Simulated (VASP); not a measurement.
Input of a VASP 6.6.1 run:

File INCAR:

```
SYSTEM = Al2Ru
PREC = Accurate ; ENCUT = 520
EDIFF = 1E-6 ; ISMEAR = 0
SIGMA = 0.03 ; LREAL = .FALSE.
LASPH = .TRUE. ; NELM = 100
ALGO = Normal ; ISIF = 2
LWAVE = .FALSE. ; LCHARG = .TRUE.
GGA = CA ; LELF = .TRUE.
LVHAR = .TRUE. ; NBANDS = 29
```

Contents of KPOINTS:

```
Automatic mesh
0
G
  10 10 10
  0 0 0
```

File POSCAR:

```
Al2Ru
1.0
    0.0000000000      3.8653463757      4.2494668170
    2.3471201326      0.0000000000      4.2494668170
    2.3471201326      3.8653463757      0.0000000000
Al Ru
4 2
Direct
    0.0788992938      0.4211007062      0.0788992938
    0.4211007062      0.0788992938      0.4211007062
    0.1711007062      0.8288992938      0.1711007062
    0.8288992938      0.1711007062      0.8288992938
    0.7500000000      0.7500000000      0.7500000000
    0.5000000000      0.5000000000      0.5000000000
```

Potentials or basis: VASP PAW LDA potentials, release 64 (Al, Ru_pv).

The run is started by

```console
$ cat potpaw_LDA.64/Al/POTCAR potpaw_LDA.64/Ru_pv/POTCAR > POTCAR
$ mpirun -np 1 vasp_std > vasp.out
```

(1) Predict the largest force.

(2) Predict the pressure.

Answers

(1) 0.051 eV/Å.

(2) 9.1 GPa.

Caveat: the stress differs along the axes, from 3 to 13 GPa.

Time and hardware: the LDA single point behind this (6 atoms in its input) took 9.8 min of wall time on one MPI rank of Intel Xeon 8259CL. The host was shared with other jobs, which can slow a run.
